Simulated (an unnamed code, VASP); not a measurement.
**Two plane-wave programs on Ti3Al**

```
Ti Al
1.0
     3.08406    0.00000    0.00000
    -1.54203    2.67087    0.00000
     0.00000    0.00000    8.25622
Ti Al
3 1
Cartesian
  1.5420 0.8903 0.0000
  0.0000 1.7806 6.1953
  0.0000 1.7806 2.0609
  1.5420 0.8903 4.1281
```

Alike in both runs: task single point; functional r2SCAN; k mesh 24 × 24 × 6; occupations gaussian, width 0.15 eV; no spin polarisation.

|  | VASP | unnamed code |
| --- | --- | --- |
| version | VASP 6.6.1 | unnamed code |
| potentials or method | VASP PAW PBE potentials, release 64 (Ti_sv, Al) | scalar-relativistic, plane waves, PAW |
| plane-wave cutoff (eV) | 520 | 500 |
| valence electrons in the cell | 39 | 39 |

VASP gave:

| Item | Value |
| --- | --- |
| gap on the k mesh at the Fermi level (eV) | none |
| pressure (GPa) | 2.2 |
| traceless stress, the component that is largest in VASP (GPa) | 14.94 |
| rms of the force components (eV/Å) | 0.003 |

Question: What did the unnamed code give for the same quantities?

Answer: gap on the k mesh at the Fermi level (eV): none; pressure (GPa): 2.0; traceless stress, the component that is largest in VASP (GPa): 14.92; rms of the force components (eV/Å): 0.013.

VASP's potentials were made for PBE, not for r2SCAN. Atom by atom the forces differ by 0.011 eV/Å (rms over components). A gap of «none» marks a metal or a gap that the smearing closes.

How long it took:

|  | VASP | unnamed code |
| --- | --- | --- |
| wall time | not given | 115 s |
| run on | 1 core | 1 thread |
| processor | Intel Xeon 8259CL | Intel Xeon at 2.5 GHz (Skylake/Cascade Lake) |
| launch command | `mpirun -np 1 vasp_std > vasp.out` | `dft run input.yaml --threads 1 --pin off --max-ram 2560MiB --backend cpu --events-out ev --progress --plain --runs-dir out` |

Each run was timed once on a shared host, so it is rough. A time includes anything else that the run computed. The unnamed code was a development build. These times show the scale of the cost.
